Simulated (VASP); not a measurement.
Set up this calculation in VASP 6.6.1, as the native input.

- Task: single point
- Functional: PBE
- Potentials or basis: VASP PAW PBE potentials, release 64 (Al, N)
- Cutoff: 520 eV
- k mesh: 9 × 9 × 1
- Occupations: gaussian, width 0.1 eV
- Spin: no spin polarisation
- Dipole correction: yes
- Further INCAR settings: ALGO = Normal; EDIFF = 1e-07; NBANDS = 27

The structure of Al9N lies in POSCAR:

```
Al9N
1.0
    2.8535431553      0.0000000000      0.0000000000
   -1.4267715776      2.4712408633      0.0000000000
    0.0000000000      0.0000000000     34.2605581613
Al N
9 1
Direct
    0.3333333333      0.6666666667      0.1167523302
    0.0000000000      0.0000000000      0.1852090271
    0.6666666666      0.3333333333      0.2536657239
    0.0000000000      0.0000000000      0.3221224208
    0.3333333333      0.6666666667      0.3899858396
    0.0000000000      0.0000000000      0.4578168550
    0.6666666666      0.3333333333      0.5268325041
    0.0000000000      0.0000000000      0.5950901740
    0.3333333333      0.6666666667      0.6643370506
    0.5000000000      1.0000000000      0.7102447995
```

These files were run (other wordings do the same):

INCAR

```
PREC = Accurate ; ENCUT = 520
EDIFF = 1E-7 ; ISMEAR = 0
SIGMA = 0.1 ; LREAL = F
LASPH = T ; NELM = 80
ALGO = Normal ; ISIF = 2
LWAVE = F ; LCHARG = F
LDIPOL = T ; IDIPOL = 3
DIPOL = 0.5 0.5 0.422 ; GGA = PE
NBANDS = 27
```

KPOINTS

```
regular mesh
0
Gamma
  9 9 1
```

Potentials or basis: VASP PAW PBE potentials, release 64 (Al, N).

Command:

```bash
$ cat potpaw_PBE.64/Al/POTCAR potpaw_PBE.64/N/POTCAR > POTCAR
$ mpirun -np 1 vasp_std > vasp.out
```

It gave:

```json
{
  "Largest force": "1.734 eV/Å",
  "Band gap on the k mesh": "zero (bands 16 and 17 overlap by 2.34 eV)"
}
```

Run time: 17 min on 1 thread of Intel(R) Xeon(R) Platinum 8375C CPU @ 2.90GHz (Ice Lake), with other jobs on the host, peak memory 0.43 GiB.
